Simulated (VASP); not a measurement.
# LaGdO2 (Pmmm) in VASP: notebook, part 2 of 2

VASP 6.6.1. Earlier steps stand in the parts before.

## 3. Single point, PBE, collinear spin, ferromagnetic start

This run uses another cell than the first one, of 17.26 Å³/atom.

The input, INCAR:

```
SYSTEM = LaGdO2
  ALGO = Normal
  EDIFF = 1E-6
  ENCUT = 600
  GGA = PE
  GGA_COMPAT = .FALSE.
  ISIF = 2
  ISMEAR = 0
  ISPIN = 2
  LASPH = .TRUE.
  LCHARG = .TRUE.
  LELF = .TRUE.
  LMAXMIX = 6
  LORBIT = 11
  LREAL = .FALSE.
  LVHAR = .TRUE.
  LWAVE = .FALSE.
  MAGMOM = 0 7 0 0
  NBANDS = 32
  NELM = 200
  PREC = Accurate
  SIGMA = 0.1
```

The input, KPOINTS:

```
k-points
0
G
  6 4 4
  0 0 0
```

The input, POSCAR:

```
LaGdO2
1.0
    3.0713039500      0.0000000000      0.0000000000
    0.0000000000      3.7592746300      0.0000000000
    0.0000000000      0.0000000000      5.9799381100
La Gd O
1 1 2
Direct
    0.0000000000      0.0000000000      0.5000000000
    0.0000000000      0.5000000000      0.0000000000
    0.5000000000      0.0000000000      0.7303900100
    0.5000000000      0.0000000000      0.2696099900
```

Potentials or basis: VASP PAW PBE potentials, release 64 (La, Gd, O).

Command:

```sh
$ cat potpaw_PBE.64/La/POTCAR potpaw_PBE.64/Gd/POTCAR potpaw_PBE.64/O/POTCAR > POTCAR
$ mpirun -np 1 vasp_std > vasp.out
```

Run time: 13 min. Hardware: 1 thread of Oxide Virtual Turin-like, shared host; peak memory 0.34 GiB.

It converged, with:

| Item | Value |
| --- | --- |
| Free energy | -32.2193 eV |
| Pressure | 34.3 GPa |
| Largest force | 7.662 eV/Å |
| Net moment | 7.54 μB per cell |
| Site moments | La +0.06; Gd +6.88; O -0.02 μB |
| Valence electrons inside the program's atomic spheres | La 9.56; Gd 15.31; O 5.07 |

Forces in eV/Å, atoms in the order of the input:
```
La   0.000  0.000  0.000
Gd   0.000  0.000  0.000
O    0.000  0.000  7.662
O    0.000  0.000 -7.662
```

Stress tensor (GPa, compression positive):
```
67.81  0.00  0.00
 0.00 -2.87  0.00
 0.00  0.00 38.06
```

Levels at points of the mesh, in eV from the Fermi level:
Spin up:
```tsv
k point	band 20	band 21	band 22	band 23	band 24	band 25	band 26	band 27	band 28	band 29
(0.00, 0.00, 0.00)	-4.81	-4.33	-4.23	-3.01	-2.84	-2.02	0.10	2.08	2.56	2.95
(0.50, 0.00, 0.00)	-4.75	-4.43	-2.54	-2.08	-0.86	0.02	0.56	0.98	1.19	2.35
(0.00, 0.50, 0.00)	-4.84	-4.81	-4.77	-3.17	-1.49	0.75	2.29	3.19	3.29	3.31
(0.50, 0.50, 0.00)	-4.74	-4.66	-3.40	-2.52	0.98	1.19	1.26	1.51	1.95	2.01
(0.00, 0.00, 0.50)	-4.75	-4.71	-4.64	-3.07	-1.98	-1.78	-0.51	1.21	2.43	3.36
(0.50, 0.00, 0.50)	-4.73	-4.68	-3.07	-2.42	0.26	0.51	0.78	1.01	1.34	2.11
(0.00, 0.50, 0.50)	-4.87	-4.77	-4.63	-2.92	-1.84	0.98	1.48	2.95	3.49	3.57
(0.50, 0.50, 0.50)	-4.80	-4.74	-2.27	-1.74	-1.05	0.78	0.91	2.29	2.30	3.94
```
Spin down:
| k point | band 14 | band 15 | band 16 | band 17 | band 18 | band 19 |
| --- | --- | --- | --- | --- | --- | --- |
| (0.00, 0.00, 0.00) | -4.46 | -4.39 | -3.08 | -2.28 | -0.44 | 0.02 |
| (0.50, 0.00, 0.00) | -4.91 | -2.59 | -2.17 | -0.07 | 0.12 | 0.25 |
| (0.00, 0.50, 0.00) | -5.37 | -4.76 | -3.16 | 0.01 | 0.05 | 0.13 |
| (0.50, 0.50, 0.00) | -5.26 | -3.20 | -2.44 | 0.23 | 0.24 | 0.26 |
| (0.00, 0.00, 0.50) | -5.36 | -4.60 | -3.08 | -1.59 | -0.49 | 0.02 |
| (0.50, 0.00, 0.50) | -5.18 | -2.90 | -2.28 | 0.17 | 0.18 | 0.23 |
| (0.00, 0.50, 0.50) | -4.97 | -4.76 | -3.02 | -0.16 | 0.06 | 0.08 |
| (0.50, 0.50, 0.50) | -5.37 | -2.24 | -1.89 | -0.06 | 0.24 | 0.25 |

Caveat: the k points lie up to 0.42 Å⁻¹ apart; spin-orbit coupling is left out, which moves the levels of the heavy elements; a cell with one magnetic atom can't hold antiferromagnetic order, which such compounds often take; semilocal functionals describe open f shells poorly, which spoils levels, moments and volumes; forces of over 1 eV/Å act on the atoms, so gaps and moduli don't describe the material at rest. The state reached can hang on the start; a lower one may exist.

## 4. Single point, PBE, collinear spin, ferromagnetic start

This run uses another cell than the first one, of 16.53 Å³/atom.

The input, INCAR:

```
PREC     = Accurate       # precision mode
ENCUT    = 600            # plane-wave cutoff, eV
EDIFF    = 1E-6           # SCF threshold, eV
ISMEAR   = 0              # smearing method
SIGMA    = 0.1            # smearing width, eV
LREAL    = False          # projectors in reciprocal space
LASPH    = True           # aspherical terms in the spheres
NELM     = 200            # most SCF steps
ALGO     = Normal         # electronic algorithm
ISIF     = 2              # what is computed and relaxed
LWAVE    = False          # write WAVECAR
LCHARG   = True           # write CHGCAR
ISPIN    = 2              # spin polarisation
MAGMOM   = 0 7.56 0 0     # initial moments
LORBIT   = 11             # projections on sites
LMAXMIX  = 6              # l up to which the mixer works
GGA      = PE             # functional
LELF     = True           # ELF
LVHAR    = True         
NBANDS   = 32             # bands
GGA_COMPAT= False
```

The input, KPOINTS:

```
Automatic mesh
0
Gamma
  6 6 4
```

The input, POSCAR:

```
LaGdO2
1.0
    3.0876234844      0.0000000000      0.0000000000
    0.0000000000      3.2836786513      0.0000000000
    0.0000000000      0.0000000000      6.5214984970
La Gd O
1 1 2
Direct
    0.0000000000      0.0000000000      0.5000000000
    0.0000000000      0.5000000000      0.0000000000
    0.5000000000      0.0000000000      0.8044360415
    0.5000000000      0.0000000000      0.1955639585
```

Command:

```sh
$ cat potpaw_PBE.64/La/POTCAR potpaw_PBE.64/Gd/POTCAR potpaw_PBE.64/O/POTCAR > POTCAR
$ mpirun -np 1 vasp_std > vasp.out
```

It took 12 min on 1 thread of Oxide Virtual Turin-like, shared host; peak memory 0.39 GiB.

It converged, with:

| Quantity | Value |
| --- | --- |
| Free energy | -36.0507 eV |
| Pressure | -0.1 GPa |
| Net moment | 7.25 μB per cell |
| Site moments | La +0.04; Gd +6.84; O -0.01 μB |
| Valence electrons inside the program's atomic spheres | La 8.80; Gd 15.21; O 4.96 |

Forces on the atoms (eV/Å):
```
La   0.000  0.000  0.000
Gd   0.000  0.000  0.000
O    0.000  0.000  0.003
O    0.000  0.000 -0.003
```

Stress tensor (GPa, compression positive):
```
-0.17  0.00  0.00
 0.00 -0.07  0.00
 0.00  0.00 -0.16
```

Levels at points of the mesh, in eV from the Fermi level:
Spin up:
| k point | band 20 | band 21 | band 22 | band 23 | band 24 | band 25 | band 26 | band 27 | band 28 | band 29 |
| --- | --- | --- | --- | --- | --- | --- | --- | --- | --- | --- |
| (0.00, 0.00, 0.00) | -3.92 | -3.16 | -3.11 | -2.54 | -2.16 | -1.53 | -0.42 | 1.75 | 2.13 | 2.23 |
| (0.50, 0.00, 0.00) | -4.29 | -3.87 | -3.60 | -2.87 | -0.52 | 0.87 | 1.31 | 1.53 | 2.09 | 2.49 |
| (0.00, 0.50, 0.00) | -4.44 | -3.95 | -3.18 | -2.89 | -0.21 | 0.48 | 0.95 | 1.55 | 2.17 | 2.36 |
| (0.50, 0.50, 0.00) | -4.78 | -4.62 | -4.62 | -3.72 | -1.22 | 0.45 | 1.20 | 2.20 | 2.26 | 2.45 |
| (0.00, 0.00, 0.50) | -3.60 | -3.51 | -3.48 | -3.34 | -1.72 | -1.32 | -0.06 | 0.44 | 2.10 | 2.21 |
| (0.50, 0.00, 0.50) | -4.47 | -4.31 | -2.95 | -2.74 | 0.03 | 0.79 | 1.02 | 2.04 | 2.18 | 2.48 |
| (0.00, 0.50, 0.50) | -4.03 | -3.91 | -3.68 | -2.83 | -1.39 | 0.54 | 1.61 | 2.22 | 2.26 | 2.26 |
| (0.50, 0.50, 0.50) | -4.78 | -4.22 | -3.92 | -2.35 | -1.50 | -0.91 | 2.16 | 2.25 | 2.27 | 2.63 |
Spin down:
| k point | band 13 | band 14 | band 15 | band 16 | band 17 | band 18 | band 19 | band 20 | band 21 | band 22 |
| --- | --- | --- | --- | --- | --- | --- | --- | --- | --- | --- |
| (0.00, 0.00, 0.00) | -3.88 | -3.44 | -3.38 | -2.70 | -1.88 | -0.95 | 0.18 | 0.20 | 0.39 | 0.43 |
| (0.50, 0.00, 0.00) | -4.26 | -4.20 | -3.85 | -3.41 | -0.12 | 0.29 | 0.45 | 0.45 | 0.49 | 0.56 |
| (0.00, 0.50, 0.00) | -4.77 | -3.89 | -3.62 | -2.84 | -0.04 | -0.03 | 0.23 | 0.48 | 0.56 | 0.65 |
| (0.50, 0.50, 0.00) | -4.88 | -4.87 | -4.82 | -3.99 | -1.16 | 0.23 | 0.32 | 0.35 | 0.50 | 0.56 |
| (0.00, 0.00, 0.50) | -3.77 | -3.76 | -3.63 | -3.48 | -1.59 | -0.30 | -0.20 | 0.29 | 0.37 | 0.46 |
| (0.50, 0.00, 0.50) | -4.97 | -4.21 | -3.49 | -2.70 | 0.06 | 0.29 | 0.44 | 0.48 | 0.50 | 0.61 |
| (0.00, 0.50, 0.50) | -4.20 | -4.10 | -3.67 | -3.25 | -0.60 | 0.22 | 0.35 | 0.39 | 0.48 | 0.55 |
| (0.50, 0.50, 0.50) | -5.74 | -4.24 | -3.85 | -2.55 | -1.44 | -0.38 | 0.32 | 0.35 | 0.46 | 0.50 |

Caveat: spin-orbit coupling is left out, which moves the levels of the heavy elements; a cell with one magnetic atom can't hold antiferromagnetic order, which such compounds often take; semilocal functionals describe open f shells poorly, which spoils levels, moments and volumes.

## 5. Summary

```tsv
cell	k mesh	gap on the mesh (eV)	pressure (GPa)	moment (μB)
a = 3.088, b = 3.186, c = 6.585 Å, 4 atoms, atomic positions A	6 × 4 × 4	none	0.0	6.86
a = 3.071, b = 3.759, c = 5.980 Å, 4 atoms, atomic positions B	6 × 4 × 4	none	34.3	7.54
a = 3.088, b = 3.284, c = 6.521 Å, 4 atoms, atomic positions C	6 × 6 × 4	none	-0.1	7.25
```

Alike in all rows: task single point; level PBE; potentials or basis VASP PAW PBE potentials, release 64 (La, Gd, O); spin collinear, ferromagnetic start; cutoff (eV) 600; smearing gaussian 0.1 eV.

Caveats: some runs use coarse meshes; spin-orbit coupling is left out, which moves the levels of the heavy elements; a cell with one magnetic atom can't hold antiferromagnetic order, which such compounds often take; semilocal functionals describe open f shells poorly, which spoils levels, moments and volumes; forces of over 1 eV/Å act on the atoms, so gaps and moduli don't describe the material at rest (at least some runs).

Total energies depend on the potentials used, so only differences within one code and one set of settings carry meaning.
